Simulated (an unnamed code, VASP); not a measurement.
## Na4IN in VASP and in the unnamed code

The input INCAR:

```
  PREC = Accurate
  ENCUT = 600
  EDIFF = 1E-7
  ISMEAR = 0
  SIGMA = 0.15
  LREAL = F
  LASPH = T
  NELM = 80
  ALGO = Normal
  ISIF = 3
  LWAVE = F
  LCHARG = F
  GGA = PE
  IBRION = 2
  NSW = 36
  EDIFFG = -0.08
```

Contents of KPOINTS:

```
regular mesh
0
Gamma
  2 3 2
```

Contents of POSCAR:

```
Na4IN
1.0
    6.0801060800      0.0000000000      0.0000000000
    0.0000000000      3.8933056000      0.0000000000
   -0.0266863700      0.0000000000      6.7720279400
Na I N
4 1 1
Direct
    0.2390589100      0.0000000000      0.3445338900
    0.2490880000      0.5000000000      0.8215625300
    0.7509120000      0.5000000000      0.1784374700
    0.7609410900      0.0000000000      0.6554661100
    0.0000000000      0.5000000000      0.5000000000
    0.0000000000      0.0000000000      0.0000000000
```

Input for the unnamed code:

```yaml
crystal:
  lattice:
    - [6.08010608, 0.0, 0.0]
    - [0.0, 3.8933056, 0.0]
    - [-0.02668637, 0.0, 6.77202794]
  atoms:
    - { symbol: Na, position: [0.23905891, 0.0, 0.34453389] }
    - { symbol: Na, position: [0.249088, 0.5, 0.82156253] }
    - { symbol: Na, position: [0.750912, 0.5, 0.17843747] }
    - { symbol: Na, position: [0.76094109, 0.0, 0.65546611] }
    - { symbol: I, position: [0.0, 0.5, 0.5] }
    - { symbol: "N", position: [0.0, 0.0, 0.0] }
basis:
  ecutwfc: 420
kpoints:
  mp_grid: { grid: [2, 3, 2] }
hamiltonian:
  xc: pbe
scf:
  occupations: { method: gaussian, width: 0.15 }
  lower_state_search: "off"
output:
  forces: true
  stress: true
  eigenvalues: true
relax:
  adjacent_minimum: "off"
  f_tol: 0.08
  max_steps: 16
  cell: { stress_tol: 0.8 }
```

Change from the starting cell: species swapped into the SrCaI4 type (P2/m, No. 10).

Alike in both runs: task relaxation of cell and atoms; functional PBE; k mesh 2 × 3 × 2; occupations gaussian, width 0.15 eV; no spin polarisation.

```csv
,VASP,unnamed code
version,VASP 6.6.1,unnamed code
potentials or method,"VASP PAW PBE potentials, release 64 (Na_pv, I, N)","scalar-relativistic, plane waves, PAW"
plane-wave cutoff (eV),600,420
valence electrons in the cell,40,58
```

The unnamed code gave:

- gap on the k mesh at the Fermi level, each at its own relaxed structure (eV): none
- relaxed volume (Å³/atom): 32.66
- relaxed length of the cell vector where the two differ most in proportion (Å): 5.868

Which values does VASP return?

gap on the k mesh at the Fermi level, each at its own relaxed structure (eV): none; relaxed volume (Å³/atom): 30.16; relaxed length of the cell vector where the two differ most in proportion (Å): 5.484.

A gap of «none» marks a metal or a gap that the smearing closes. One of these differences is far larger than is usual between the two programs; its cause wasn't traced. VASP's potentials hold 40 valence electrons a cell and the unnamed code's 58, so a difference there can come from the potentials and not from the codes.

The k mesh is coarse, so the values compare programs but aren't converged. Spin-orbit coupling is off throughout.

Wall times: PBE cell relaxation in the unnamed code, 21 s on one thread of AMD EPYC 9R45 (Zen 5). The hosts were shared, so the times are rough. The unnamed code was a development build.
